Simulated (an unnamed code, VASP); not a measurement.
**One calculation of MgO, two programs**

INCAR

```
SYSTEM = MgO
ALGO     = Normal         ! electronic algorithm
DIPOL    = 0.5 0.5 0.500
EDIFF    = 1E-6           ! SCF threshold, eV
ENCUT    = 520            ! plane-wave cutoff, eV
GGA      = PE             ! functional
GGA_COMPAT= .FALSE.      
IDIPOL   = 3            
ISIF     = 2              ! what is computed and relaxed
ISMEAR   = 0              ! smearing method
IVDW     = 12             ! dispersion correction
LASPH    = .TRUE.         ! aspherical terms in the spheres
LCHARG   = .FALSE.        ! write CHGCAR
LDIPOL   = .TRUE.       
LREAL    = .FALSE.        ! projectors in reciprocal space
LWAVE    = .FALSE.        ! write WAVECAR
NBANDS   = 11             ! bands
NELM     = 120            ! most SCF steps
NELMDL   = -8           
PREC     = Accurate       ! precision mode
SIGMA    = 0.02           ! smearing width, eV
```

The input KPOINTS:

```
k-points
0
G
  9 9 1
  0 0 0
```

Contents of POSCAR:

```
MgO
1.0
    3.2570000000      0.0000000000      0.0000000000
   -1.6285000000      2.8206447401      0.0000000000
    0.0000000000      0.0000000000     28.0000000000
Mg O
1 1
Direct
    0.3333333333      0.6666666667      0.5101964286
    0.6666666667      0.3333333333      0.4898035714
```

Input for the unnamed code:

```yaml
crystal:
  lattice:
    - [3.257, 0.0, 0.0]
    - [-1.6285, 2.8206447401, 0.0]
    - [0.0, 0.0, 28.0]
  atoms:
    - { symbol: Mg, position: [0.3333333333, 0.6666666667, 0.5101964286] }
    - { symbol: O, position: [0.6666666667, 0.3333333333, 0.4898035714] }
  periodic: [true, true, false]
basis:
  ecutwfc: 420
kpoints:
  mp_grid: { grid: [9, 9, 1] }
hamiltonian:
  xc: pbe
  dispersion: d3bj
scf:
  occupations: { method: gaussian, width: 0.02 }
output:
  forces: true
  stress: true
  eigenvalues: true
```

Alike in both runs: task single point; functional PBE; dispersion D3(BJ); k mesh 9 × 9 × 1; occupations gaussian, width 0.02 eV; no spin polarisation.

|  | VASP | unnamed code |
| --- | --- | --- |
| version | VASP 6.6.1 | unnamed code |
| potentials or method | VASP PAW PBE potentials, release 64 (Mg, O) | scalar-relativistic, plane waves, PAW |
| plane-wave cutoff (eV) | 520 | 420 |
| valence electrons in the cell | 8 | 16 |

```csv
,VASP,unnamed code,unnamed code less VASP
gap on the k mesh at the Fermi level (eV),1.63,1.65,+0.019
least direct gap on the mesh (eV),1.63,1.65,+0.019
rms of the force components (eV/Å),1.552,1.532,-0.0206
```

Atom by atom the forces differ by 0.021 eV/Å (rms over components). VASP's potentials hold 8 valence electrons a cell and the unnamed code's 16, so a difference there can come from the potentials and not from the codes.

Time and hardware:

- unnamed code: 5.3 s of wall time on 1 thread of an Arm Neoverse N1, started by `dft run input.yaml --threads 1 --pin off --max-ram 3072MiB --backend cpu --events-out ev --progress --plain --runs-dir out`.

Each run was timed once on a shared host, so it is rough. A time includes anything else that the run computed. The unnamed code was a development build. These times show the scale of the cost.
